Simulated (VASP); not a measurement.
# Fe (P6_3/mmc) in VASP: a series of runs

The runs below take Fe through single point, with revPBE.

Program: VASP 6.6.1. These are calculated values, not measurements. Logs are shortened: lines on timing, memory, paths and dates and some standing lists are left out, and cuts for length are marked.

### 1 The cell of the first run

It takes space group P6_3/mmc (No. 194, hexagonal). Conventional cell: a = 2.396 Å, b = 2.396 Å, c = 7.713 Å, α = 90.00°, β = 90.00°, γ = 120.00°. Within 3.1 Å of Fe (site symmetry -3m) lie 12 Fe at 2.37 to 2.40 Å. Fe (site symmetry -6m2) has 12 Fe at 2.37 to 2.40 Å within 3.1 Å.

This isn't the form of Fe at room conditions, which is bcc.

### 2 Single point, revPBE (9.59 Å³/atom)

File INCAR:

```
PREC = Accurate ; ENCUT = 520
EDIFF = 1E-6 ; ISMEAR = -1
SIGMA = 0.1 ; LREAL = F
LASPH = T ; NELM = 60
ALGO = Normal ; ISIF = 2
LWAVE = F ; LCHARG = T
GGA = RE ; LELF = T
LVHAR = T ; NBANDS = 24
```

File KPOINTS:

```
Automatic mesh
0
Gamma
  16 16 5
```

File POSCAR:

```
Fe
1.0
    2.3959491149      0.0000000000      0.0000000000
   -1.1979745575      2.0749527996      0.0000000000
    0.0000000000      0.0000000000      7.7126512598
Fe
4
Direct
    1.0000000000      1.0000000000      0.0000000000
    1.0000000000      1.0000000000      0.5000000000
    0.3333333333      0.6666666667      0.2500000000
    0.6666666667      0.3333333333      0.7500000000
```

Potentials or basis: VASP PAW PBE potentials, release 64 (Fe).

Run with:

```sh
$ cat potpaw_PBE.64/Fe/POTCAR > POTCAR
$ mpirun -np 1 vasp_std > vasp.out
```

OUTCAR:

```text
PREC = Accurate
   ENCUT = 520
   EDIFF = 1E-6
   ISMEAR = -1
   LREAL = F
   LASPH = T
   NELM = 60
   ISIF = 2
   GGA = RE

 ion  position               nearest neighbor table
   1  0.000  0.000  0.000-   3 2.37   4 2.37   3 2.37   4 2.37   4 2.37   3 2.37
   2  0.000  0.000  0.500-   3 2.37   4 2.37   3 2.37   4 2.37   4 2.37   3 2.37
   3  0.333  0.667  0.250-   1 2.37   2 2.37   1 2.37   2 2.37   1 2.37   2 2.37
   4  0.667  0.333  0.750-   1 2.37   2 2.37   1 2.37   2 2.37   1 2.37   2 2.37

  LATTYP: Found a hexagonal cell.
 ALAT       =     2.3959491149
 C/A-ratio  =     3.2190380054

  Lattice vectors:

 A1 = (   2.3959491149,   0.0000000000,   0.0000000000)
 A2 = (  -1.1979745575,   2.0749527996,   0.0000000000)
 A3 = (   0.0000000000,   0.0000000000,   7.7126512598)

Analysis of symmetry for initial positions (statically):
=====================================================================
 Subroutine PRICEL returns:
 Original cell was already a primitive cell.

 Routine SETGRP: Setting up the symmetry group for a
 hexagonal supercell.

 Subroutine GETGRP returns: Found 24 space group operations
 (whereof 12 operations were pure point group operations)
 out of a pool of 24 trial point group operations.

The static configuration has the point symmetry D_3d.
 The point group associated with its full space group is D_6h.

Analysis of symmetry for dynamics (positions and initial velocities):
=====================================================================
 Subroutine PRICEL returns:
 Original cell was already a primitive cell.

 Routine SETGRP: Setting up the symmetry group for a
 hexagonal supercell.

 Subroutine GETGRP returns: Found 24 space group operations
 (whereof 12 operations were pure point group operations)
 out of a pool of 24 trial point group operations.

The dynamic configuration has the point symmetry D_3d.
 The point group associated with its full space group is D_6h.

 Subroutine INISYM returns: Found 24 space group operations
 (whereof 12 operations are pure point group operations),
 and found     1 'primitive' translations

----------------------------------------------------------------------------------------

                                     Primitive cell

  volume of cell :      38.3433

  direct lattice vectors                    reciprocal lattice vectors
     2.395949115  0.000000000  0.000000000     0.417371134  0.240969337  0.000000000
    -1.197974558  2.074952800  0.000000000     0.000000000  0.481938674  0.000000000
     0.000000000  0.000000000  7.712651260     0.000000000  0.000000000  0.129657101

  length of vectors
     2.395949115  2.395949115  7.712651260     0.481938674  0.481938674  0.129657101

  position of ions in fractional coordinates (direct lattice)
     0.000000000  0.000000000  0.000000000
     0.000000000  0.000000000  0.500000000
     0.333333333  0.666666667  0.250000000
     0.666666667  0.333333333  0.750000000

  ion indices of the primitive-cell ions
   primitive index   ion index
                 1           1
                 2           2
                 3           3
                 4           4

----------------------------------------------------------------------------------------

 KPOINTS: Automatic mesh

Automatic generation of k-mesh.
 Grid dimensions read from file:
 generate k-points for:   16   16    5

 Generating k-lattice:

  Cartesian coordinates                     Fractional coordinates (reciprocal lattice)
     0.026085696  0.015060584  0.000000000     0.062500000  0.000000000  0.000000000
     0.000000000  0.030121167  0.000000000     0.000000000  0.062500000  0.000000000
     0.000000000  0.000000000  0.025931420     0.000000000  0.000000000  0.200000000

  Length of vectors
     0.030121167  0.030121167  0.025931420

  Shift w.r.t. Gamma in fractional coordinates (k-lattice)
     0.000000000  0.000000000  0.000000000

 Subroutine IBZKPT returns following result:
 ===========================================

 Found     90 irreducible k-points:

 Following reciprocal coordinates:
            Coordinates               Weight
  0.000000  0.000000  0.000000      1.000000
  0.062500  0.000000  0.000000      6.000000
  0.125000  0.000000  0.000000      6.000000
  0.187500  0.000000  0.000000      6.000000
  0.250000  0.000000  0.000000      6.000000
  0.312500  0.000000  0.000000      6.000000
[... 16 lines left out ...]
  0.187500  0.187500  0.000000      6.000000
  0.250000  0.187500  0.000000     12.000000
 [... further k-points ...]
   k-points           NKPTS =     90   k-points in BZ     NKDIM =     90   number of bands    NBANDS=     24
   number of dos      NEDOS =    301   number of ions     NIONS =      4
   total plane-waves  NPLWV =  19440
   dimension x,y,z NGX =    18 NGY =   18 NGZ =   60
   dimension x,y,z NGXF=    36 NGYF=   36 NGZF=  120
   ions per type =               4
   NGX,Y,Z   is equivalent  to a cutoff of  12.49, 12.49, 12.93 a.u.
   NGXF,Y,Z  is equivalent  to a cutoff of  24.98, 24.98, 25.87 a.u.
 SYSTEM =  unknown system
   PREC   = accura    normal or accurate (medium, high low for compatibility)
   ISTART =      0    job   : 0-new  1-cont  2-samecut
   ICHARG =      2    charge: 1-file 2-atom 10-const
   ISPIN  =      1    spin polarized calculation?
   LNONCOLLINEAR =      F non collinear calculations
   LSORBIT =      F    spin-orbit coupling
   LASPH  =      T    aspherical Exc in radial PAW
   ENCUT  =  520.0 eV  38.22 Ry    6.18 a.u.   4.45  4.45 14.34*2*pi/ulx,y,z
   NELM   =     60;   NELMIN=  2; NELMDL= -5     # of ELM steps
   EDIFF  = 0.1E-05   stopping-criterion for ELM
   LREAL  =      F    real-space projection
   EDIFFG = 0.1E-04   stopping-criterion for IOM
   NSW    =      0    number of steps for IOM
   IBRION =     -1    ionic relax: 0-MD 1-quasi-New 2-CG
   NFREE  =      0    steps in history (QN), initial steepest desc. (CG)
   ISIF   =      2    stress and relaxation
   ISYM   =      2    0-nonsym 1-usesym 2-fastsym
   POTIM  = 0.5000    time-step for ionic-motion
   TEBEG  =    0.0;   TEEND  =   0.0 temperature during run
   PSTRESS=    0.0 pullay stress
   NELECT =      32.0000    total number of electrons
   NUPDOWN=      -1.0000    fix difference up-down
   EMIN   =  10.00;   EMAX   =-10.00  energy-range for DOS
   EFERMI =   0.00;   METHOD = LEGACY
   ISMEAR =    -1;   SIGMA  =   0.10  broadening in eV -4-tet -1-fermi 0-gaus
   EFERMI_NEDOS =   21; number of points for ismear=-14 and -15
   IALGO  =     38    algorithm
   IMIX   =      4    mixing-type and parameters
     AMIX     =   0.40;   BMIX     =  1.00
     AMIX_MAG =   1.60;   BMIX_MAG =  1.00
  volume/ion in A,a.u.               =       9.59        64.69
  Fermi-wavevector in a.u.,A,eV,Ry     =   1.541328  2.912687 32.323240  2.375691
  Thomas-Fermi vector in A             =   2.647289
   LORBIT       =      0    0 simple, 1 ext, 2 COOP (PROOUT), +10 PAW based schemes
   GGA     = RE    functional components
   LHFCALC =     F    Hartree Fock is set to
   AEXX    =    0.0000 exact exchange contribution
   IVDW    =     0    specifies the selected vdW correction
   LEPSILON=     F    determine dielectric tensor
   LRPA    =     F    only Hartree local field effects (RPA)
 non-spin polarized calculation
  energy-cutoff  :      520.00
  volume of cell :       38.34
 maximum number of plane-waves:      1067
 NGX is ok and might be reduce to    18
   NGX =  9   NGY =  9   NGZ = 29

 number of electron      31.9999984 magnetization

 Free energy of the ion-electron system (eV)
  ---------------------------------------------------
  ext. energy  EPLUGINS =         0.00000000
  ---------------------------------------------------
  free energy    TOTEN  =       -30.48614620 eV

  energy without entropy =      -30.27885840  energy(sigma->0) =      -30.38250230

 E-fermi :   7.6977     XC(G=0): -14.0971

 val. band max:        7.6963579520   @ k =   0.2500   0.2500   0.0000
 cond. band min:       7.6985945687   @ k =   0.4375   0.1250   0.2000
 fundamental gap:      0.0022366167
 Fermi energy:         7.6977427604

 k-point     1 :       0.0000    0.0000    0.0000
  band No.  band energies     occupation
      1      -1.5612      2.00000
      2       0.9101      2.00000
      3       0.9157      2.00000
      4       2.4233      2.00000
      5       5.3776      2.00000
      6       5.3830      2.00000
[... 16 lines left out ...]
     23       8.6740      0.00012
     24       8.6740      0.00012

 k-point     2 :       0.0625    0.0000    0.0000
  band No.  band energies     occupation
      1      -1.4064      2.00000
      2       1.0414      2.00000
      3       1.0461      2.00000
      4       2.5321      2.00000
      5       5.2285      2.00000
      6       5.3089      2.00000
[... 16 lines left out ...]
     23       8.6859      0.00010
     24       9.5920      0.00000

 k-point     3 :       0.1250    0.0000    0.0000
  band No.  band energies     occupation
      1      -0.9534      2.00000
      2       1.4095      2.00000
      3       1.4114      2.00000
      4       2.8312      2.00000
      5       4.9290      2.00000
      6       5.1248      2.00000
[... 16 lines left out ...]
     23       8.7194      0.00007
     24      10.8963      0.00000

 k-point     4 :       0.1875    0.0000    0.0000
  band No.  band energies     occupation
      1      -0.2403      2.00000
      2       1.9177      2.00000
      3       1.9216      2.00000
      4       3.2246      2.00000
      5       4.6395      2.00000
      6       4.8633      2.00000
[... 16 lines left out ...]
     23       8.7659      0.00005
     24      12.3164      0.00000

 k-point     5 :       0.2500    0.0000    0.0000
  band No.  band energies     occupation
      1       0.6560      2.00000
      2       2.3689      2.00000
      3       2.3782      2.00000
      4       3.5029      2.00000
      5       4.4802      2.00000
      6       4.4851      2.00000
[... 16 lines left out ...]
     23       8.8928      0.00001
     24      13.8190      0.00000

 k-point     6 :       0.3125    0.0000    0.0000
  band No.  band energies     occupation
      1       1.5863      2.00000
      2       2.5522      2.00000
      3       2.5803      2.00000
      4       3.4726      2.00000
      5       4.1863      2.00000
      6       4.3396      2.00000
[... 16 lines left out ...]
     23       9.2455      0.00000
     24      15.3721      0.00000
[... 379 lines left out ...]
 k-point    21 :       0.3750    0.1250    0.0000
  band No.  band energies     occupation
      1       2.6353      2.00000
      2       2.6883      2.00000
      3       3.1266      2.00000
      4       3.6154      2.00000
      5       4.0554      2.00000
      6       4.0650      2.00000
[... 16 lines left out ...]
     23      11.4806      0.00000
     24      14.5417      0.00000

 k-point    22 :       0.4375    0.1250    0.0000
  band No.  band energies     occupation
      1       2.5856      2.00000
      2       2.6813      2.00000
      3       3.1151      2.00000
      4       3.6702      2.00000
      5       4.0657      2.00000
      6       4.0676      2.00000
[... 16 lines left out ...]
     23      12.4905      0.00000
     24      13.1489      0.00000

 k-point    23 :       0.1875    0.1875    0.0000
  band No.  band energies     occupation
      1       1.9237      2.00000
      2       2.9412      2.00000
      3       2.9549      2.00000
      4       3.9032      2.00000
      5       3.9549      2.00000
      6       4.1848      2.00000
[... 16 lines left out ...]
     23       9.8845      0.00000
     24      15.7865      0.00000

 k-point    24 :       0.2500    0.1875    0.0000
  band No.  band energies     occupation
      1       2.7527      2.00000
      2       3.0752      2.00000
      3       3.1275      2.00000
      4       3.7310      2.00000
      5       3.8136      2.00000
      6       4.2016      2.00000
[... 16 lines left out ...]
     23      10.7286      0.00000
     24      17.2463      0.00000

 [... further k-points ...]

------------------------ aborting loop because EDIFF is reached ----------------------------------------

  FORCE on cell =-STRESS in cart. coord.  units (eV):
  Direction    XX          YY          ZZ          XY          YZ          ZX
  --------------------------------------------------------------------------------------
  -------------------------------------------------------------------------------------
  Total        6.2933826      6.2933826      6.3633224     -0.0000000     -0.0000000      0.0000000
  in kB      262.9693985    262.9693985    265.8918341     -0.0000000     -0.0000000      0.0000000
  external PRESSURE =     263.9435437 kB  Pullay stress =       0.0000000 kB

 VOLUME and BASIS-vectors are now :
 -----------------------------------------------------------------------------
  energy-cutoff  :      520.00
  volume of cell :       38.34
      direct lattice vectors                 reciprocal lattice vectors
     2.395949115  0.000000000  0.000000000     0.417371134  0.240969337  0.000000000
    -1.197974558  2.074952800  0.000000000     0.000000000  0.481938674  0.000000000
     0.000000000  0.000000000  7.712651260     0.000000000  0.000000000  0.129657101

 POSITION                                       TOTAL-FORCE (eV/Angst)
 -----------------------------------------------------------------------------------
      0.00000      0.00000      0.00000         0.000000      0.000000      0.000000
      0.00000      0.00000      3.85633         0.000000      0.000000      0.000000
     -0.00000      1.38330      1.92816        -0.000000     -0.000000     -0.000000
      1.19797      0.69165      5.78449         0.000000      0.000000      0.000000
 -----------------------------------------------------------------------------------
    total drift:                                0.000000     -0.000000      0.000000

  FREE ENERGIE OF THE ION-ELECTRON SYSTEM (eV)
  ---------------------------------------------------
  free  energy   TOTEN  =       -30.4861462000 eV

  energy  without entropy=      -30.2788584019  energy(sigma->0) =      -30.38250230
```

Run time: 2.1 min. Hardware: 1 thread of Intel Xeon 8259CL, shared host; peak memory 0.19 GiB.

Results:

- Free energy: -30.4861 eV
- Pressure: 26.4 GPa
- Band gap on the k mesh: zero (bands 16 and 17 overlap by 1.89 eV)

Stress tensor (GPa, compression positive):
```
26.30  0.00  0.00
 0.00 26.30  0.00
 0.00  0.00 26.59
```

Caveat: the cell stands under pressure; the PAW data sets were made with another functional, which shifts forces and pressure a little; the run has no spin polarisation. Spin polarisation is off, so any magnetic state and its effect on volume and gap are missing.

### 3 Single point, revPBE (11.67 Å³/atom)

This run uses another cell than the first one, of 11.67 Å³/atom.

File INCAR:

```
SYSTEM = Fe
  PREC = Accurate
  ENCUT = 520
  EDIFF = 1E-6
  ISMEAR = -1
  SIGMA = 0.1
  LREAL = .False.
  LASPH = .True.
  NELM = 80
  ALGO = Normal
  ISIF = 2
  LWAVE = .False.
  LCHARG = .False.
  GGA = RE
  NBANDS = 24
```

File KPOINTS:

```
Automatic mesh
0
Gamma
  16 16 5
  0 0 0
```

File POSCAR:

```
Fe
1.0
    2.5583167957      0.0000000000      0.0000000000
   -1.2791583979      2.2155673360      0.0000000000
    0.0000000000      0.0000000000      8.2353189953
Fe
4
Direct
    1.0000000000      1.0000000000      0.0000000000
    1.0000000000      1.0000000000      0.5000000000
    0.3333333333      0.6666666667      0.2500000000
    0.6666666667      0.3333333333      0.7500000000
```

Potentials or basis: VASP PAW PBE potentials, release 64 (Fe).

Run with:

```sh
$ cat potpaw_PBE.64/Fe/POTCAR > POTCAR
$ mpirun -np 1 vasp_std > vasp.out
```

Run time: 2.5 min. Hardware: 1 thread of Intel Xeon 8259CL, shared host; peak memory 0.22 GiB.

Results (log left out):

| Property | Result |
| --- | --- |
| Free energy | -30.3156 eV |
| Pressure | -23.7 GPa |
| Band gap on the k mesh | zero (bands 16 and 17 overlap by 1.46 eV) |

Stress tensor (GPa, compression positive):
```
-23.48   0.00   0.00
  0.00 -23.48   0.00
  0.00   0.00 -24.01
```

Levels at points of the mesh, in eV from the Fermi level:
```
           k point  band 13  band 14  band 15  band 16  band 17  band 18
(0.00, 0.00, 0.00)    -1.14    -1.08    -1.08    -0.38    -0.38    -0.01
(0.50, 0.00, 0.00)    -0.44     0.74     0.74     0.80     0.81     0.81
```

Caveat: the cell stands under tension; the PAW data sets were made with another functional, which shifts forces and pressure a little; the run has no spin polarisation.

[end of part 1 of 2]
